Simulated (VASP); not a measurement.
InAs: single point with PBE+D3(BJ)

InAs:

```
In As
1.0
     0.00000    3.05560    3.05560
     3.05560    0.00000    3.05560
     3.05560    3.05560    0.00000
In As
1 1
Cartesian
  0.0000 0.0000 0.0000
  1.5278 1.5278 1.5278
```

```yaml
Program: VASP 6.6.1
Task: single point
Functional: PBE
Dispersion: D3(BJ)
Potentials_or_basis: VASP PAW PBE potentials, release 64 (In_d, As)
Cutoff: 400 eV
k_mesh: 12 × 12 × 12
Occupations: gaussian, width 0.1 eV
Spin: no spin polarisation
Dipole_correction: no
k_mesh_for_the_DOS: 18 × 18 × 18
Occupations_for_the_DOS: tetrahedron
Further_INCAR_settings: ALGO = Normal; EDIFF = 1e-06; NBANDS = 16
```

| Quantity | Value |
| --- | --- |
| Valence electrons inside the program's atomic spheres | In 11.44; As 2.79 |
| Dispersion energy per atom | -0.312 eV |

Levels at points of the mesh, in eV from the Fermi level:
```
           k point  band 5  band 6  band 7  band 8  band 9  band 10  band 11  band 12  band 13  band 14
(0.00, 0.00, 0.00)  -14.22  -11.66   -0.36    0.00    0.00     0.00     3.89     3.89     3.89     7.40
(0.50, 0.00, 0.00)  -14.21  -10.29   -5.61   -0.94   -0.94     0.89     4.66     4.66     6.81     8.87
(0.50, 0.50, 0.00)  -14.20   -9.78   -5.70   -2.22   -2.22     1.60     2.05     8.98     9.05     9.05
```

Wall time 2.9 min on 1 thread of Intel Xeon 8481C, on a shared host, peak memory 0.25 GiB.

Caveat: spin-orbit coupling is left out, which moves the levels of the heavy elements.
